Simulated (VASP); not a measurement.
# Zr in VASP: single point with PBEsol+D3(BJ)

Aim: the single point of Zr with PBEsol+D3(BJ).

Everything below comes from runs of VASP 6.6.1. Logs are shortened: lines on timing, memory, paths and dates and some standing lists are left out, and cuts for length are marked.

**1. The cell of the first run**

The cell holds a slab with vacuum, 4 atoms: a = 3.176 Å, b = 3.176 Å, c = 27.644 Å, α = 90.00°, β = 90.00°, γ = 120.00°.

**2. Single point, PBEsol+D3(BJ)**

INCAR

```
SYSTEM = Zr
ALGO = Normal
DIPOL = 0.5 0.5 0.387
EDIFF = 1E-6
ENCUT = 400
GGA = PS
GGA_COMPAT = .False.
IDIPOL = 3
ISIF = 2
ISMEAR = 1
IVDW = 12
LASPH = .True.
LCHARG = .True.
LDIPOL = .True.
LELF = .True.
LREAL = .False.
LVACPOTAV = .True.
LVHAR = .True.
LWAVE = .False.
NBANDS = 32
NELM = 120
NELMDL = -8
PREC = Accurate
SIGMA = 0.1
```

KPOINTS

```
k-points
0
Gamma
  12 12 1
  0 0 0
```

POSCAR

```
Zr
1.0
    3.1756097454      0.0000000000      0.0000000000
   -1.5878048727      2.7501587121      0.0000000000
    0.0000000000      0.0000000000     27.6436807872
Zr
4
Direct
    0.6666666667      0.3333333333      0.2532224292
    0.3333333333      0.6666666667      0.3398979954
    0.6666666667      0.3333333333      0.4329742613
    0.3333333333      0.6666666667      0.5231447502
```

Potentials or basis: VASP PAW PBE potentials, release 64 (Zr_sv).

Command:

```bash
$ cat potpaw_PBE.64/Zr_sv/POTCAR > POTCAR
$ mpirun -np 1 vasp_std > vasp.out
```

OUTCAR:

```text
SYSTEM = Zr
   EDIFF = 1E-6
   ENCUT = 400
   GGA = PS
   ISIF = 2
   ISMEAR = 1
   IVDW = 12
   LASPH = .True.
   LREAL = .False.
   NELM = 120
   NELMDL = -8
   PREC = Accurate
 IVDW          = 12

 ion  position               nearest neighbor table
   1  0.667  0.333  0.253-   2 3.02   2 3.02   2 3.02
   2  0.333  0.667  0.340-   1 3.02   1 3.02   1 3.02   3 3.16   3 3.16   3 3.16
   3  0.667  0.333  0.433-   4 3.09   4 3.09   4 3.09   2 3.16   2 3.16   2 3.16
   4  0.333  0.667  0.523-   3 3.09   3 3.09   3 3.09

  LATTYP: Found a hexagonal cell.
 ALAT       =     3.1756097454
 C/A-ratio  =     8.7049993556

  Lattice vectors:

 A1 = (   3.1756097454,   0.0000000000,   0.0000000000)
 A2 = (  -1.5878048727,   2.7501587121,   0.0000000000)
 A3 = (   0.0000000000,   0.0000000000,  27.6436807872)

Analysis of symmetry for initial positions (statically):
=====================================================================
 Subroutine PRICEL returns:
 Original cell was already a primitive cell.

 Routine SETGRP: Setting up the symmetry group for a
 hexagonal supercell.

 Subroutine GETGRP returns: Found  6 space group operations
 (whereof  6 operations were pure point group operations)
 out of a pool of 24 trial point group operations.

The static configuration has the point symmetry C_3v.

Analysis of symmetry for dynamics (positions and initial velocities):
=====================================================================
 Subroutine PRICEL returns:
 Original cell was already a primitive cell.

 Routine SETGRP: Setting up the symmetry group for a
 hexagonal supercell.

 Subroutine GETGRP returns: Found  6 space group operations
 (whereof  6 operations were pure point group operations)
 out of a pool of 24 trial point group operations.

The dynamic configuration has the point symmetry C_3v.

 Subroutine INISYM returns: Found  6 space group operations
 (whereof  6 operations are pure point group operations),
 and found     1 'primitive' translations

----------------------------------------------------------------------------------------

                                     Primitive cell

  volume of cell :     241.4242

  direct lattice vectors                    reciprocal lattice vectors
[... 87 lines left out ...]
   EDIFFG = 0.1E-04   stopping-criterion for IOM
   NSW    =      0    number of steps for IOM
   IBRION =     -1    ionic relax: 0-MD 1-quasi-New 2-CG
   NFREE  =      0    steps in history (QN), initial steepest desc. (CG)
   ISIF   =      2    stress and relaxation
   ISYM   =      2    0-nonsym 1-usesym 2-fastsym
   POTIM  = 0.5000    time-step for ionic-motion
   TEBEG  =    0.0;   TEEND  =   0.0 temperature during run
   PSTRESS=    0.0 pullay stress
   NELECT =      48.0000    total number of electrons
   NUPDOWN=      -1.0000    fix difference up-down
   EMIN   =  10.00;   EMAX   =-10.00  energy-range for DOS
   EFERMI =   0.00;   METHOD = LEGACY
   ISMEAR =     1;   SIGMA  =   0.10  broadening in eV -4-tet -1-fermi 0-gaus
   EFERMI_NEDOS =   21; number of points for ismear=-14 and -15
   IALGO  =     38    algorithm
   IMIX   =      4    mixing-type and parameters
     AMIX     =   0.40;   BMIX     =  1.00
     AMIX_MAG =   1.60;   BMIX_MAG =  1.00
  volume/ion in A,a.u.               =      60.36       407.30
  Fermi-wavevector in a.u.,A,eV,Ry     =   0.955495  1.805623 12.421715  0.912970
  Thomas-Fermi vector in A             =   2.084338
   LORBIT       =      0    0 simple, 1 ext, 2 COOP (PROOUT), +10 PAW based schemes
   GGA     = PS    functional components
   LHFCALC =     F    Hartree Fock is set to
   AEXX    =    0.0000 exact exchange contribution
   IVDW    =    12    specifies the selected vdW correction
   LEPSILON=     F    determine dielectric tensor
   LRPA    =     F    only Hartree local field effects (RPA)
 non-spin polarized calculation
 Methfessel and Paxton  Order N= 1 SIGMA  =   0.10
  energy-cutoff  :      400.00
  volume of cell :      241.42
 maximum number of plane-waves:      4423
 NGX is ok and might be reduce to    24

 dipolmoment           0.000000      0.000000     -0.007651 electrons x Angstroem

 number of electron      48.0000000 magnetization

 dipolmoment           0.000000      0.000000      0.001425 electrons x Angstroem

 Free energy of the ion-electron system (eV)
  ---------------------------------------------------
  ext. energy  EPLUGINS =         0.00000000
  ---------------------------------------------------
  free energy    TOTEN  =       -34.35404671 eV

  energy without entropy =      -34.35177069  energy(sigma->0) =      -34.35328804

 E-fermi :   0.8265     XC(G=0):  -4.9447

 val. band max:        0.8070574311   @ k =   0.3333   0.0833   0.0000
 cond. band min:       0.8318595077   @ k =   0.0833   0.0000   0.0000
 fundamental gap:      0.0248020766
 Fermi energy:         0.8265446489

 k-point     1 :       0.0000    0.0000    0.0000
  band No.  band energies     occupation
      1     -48.0012      2.00000
      2     -47.9532      2.00000
      3     -47.6146      2.00000
      4     -47.5141      2.00000
      5     -26.4198      2.00000
      6     -26.2863      2.00000
[... 654 lines left out ...]
     31       3.4879      0.00000
     32       4.3785      0.00000

------------------------ aborting loop because EDIFF is reached ----------------------------------------

 Edisp (eV)   -1.72688

 E8    (eV) :    -1.2969

  FORCE on cell =-STRESS in cart. coord.  units (eV):
  Direction    XX          YY          ZZ          XY          YZ          ZX
  --------------------------------------------------------------------------------------
  -------------------------------------------------------------------------------------
  Total      -2.91772    -2.91772    -0.96687     0.00000     0.00000    -0.00000
  in kB     -19.36301   -19.36301    -6.41651     0.00000     0.00000    -0.00000
  external pressure =      -15.05 kB  Pullay stress =        0.00 kB

 VOLUME and BASIS-vectors are now :
 -----------------------------------------------------------------------------
  energy-cutoff  :      400.00
  volume of cell :      241.42
      direct lattice vectors                 reciprocal lattice vectors
     3.175609745  0.000000000  0.000000000     0.314900155  0.181807689  0.000000000
    -1.587804873  2.750158712  0.000000000     0.000000000  0.363615378  0.000000000
     0.000000000  0.000000000 27.643680787     0.000000000  0.000000000  0.036174633

 POSITION                                       TOTAL-FORCE (eV/Angst)
 -----------------------------------------------------------------------------------
      1.58780      0.91672      7.00000         0.000000     -0.000000     -0.007857
     -0.00000      1.83344      9.39603        -0.000000      0.000000     -0.060471
      1.58780      0.91672     11.96900         0.000000     -0.000000      0.464213
     -0.00000      1.83344     14.46165        -0.000000      0.000000     -0.395885
 -----------------------------------------------------------------------------------
    total drift:                               -0.000000     -0.000000     -0.000097

  FREE ENERGIE OF THE ION-ELECTRON SYSTEM (eV)
  ---------------------------------------------------
  free  energy   TOTEN  =       -36.0809264294 eV

  energy  without entropy=      -36.0786504152  energy(sigma->0) =      -36.08016776

 vacuum level on the upper side and lower side of the slab         5.151         5.122
```

OSZICAR:

```text
N       E                     dE             d eps       ncg     rms          rms(c)
DAV:   1     0.367246591452E+03    0.36725E+03   -0.23169E+04  1616   0.109E+03
DAV:   2     0.193182905889E+01   -0.36531E+03   -0.35310E+03  1488   0.346E+02
DAV:   3    -0.343485844858E+02   -0.36280E+02   -0.35340E+02  2048   0.657E+01
[... 25 lines left out ...]
DAV:  29    -0.343540266130E+02   -0.17754E-04   -0.80520E-06  1448   0.171E-02    0.355E-03
DAV:  30    -0.343540391619E+02   -0.12549E-04   -0.19127E-06  1112   0.709E-03    0.127E-03
DAV:  31    -0.343540437357E+02   -0.45738E-05   -0.51722E-07  1064   0.321E-03    0.100E-03
DAV:  32    -0.343540459942E+02   -0.22585E-05   -0.28304E-07  1064   0.198E-03    0.591E-04
DAV:  33    -0.343540467084E+02   -0.71420E-06   -0.63531E-08  1000   0.106E-03
   1 F= -.36080926E+02 E0= -.36080168E+02  d E =-.227601E-02
```

Run time: 3.6 min. Hardware: 1 thread of Intel Xeon 8481C, shared host; peak memory 0.34 GiB.

What came out:

| Item | Value |
| --- | --- |
| Free energy | -36.0809 eV |
| Largest force | 0.464 eV/Å |
| Band gap on the k mesh | zero (bands 24 and 25 overlap by 1.23 eV) |
| Dispersion energy per atom | -0.432 eV |

Forces in eV/Å, atoms in the order of the input:
```
Zr   0.000  0.000 -0.008
Zr   0.000  0.000 -0.060
Zr   0.000  0.000  0.464
Zr   0.000  0.000 -0.396
```

Caveat: the PAW data sets were made with another functional, which shifts forces and pressure a little.

The gap in the log of VASP goes by the Fermi energy; the results here count the filled bands.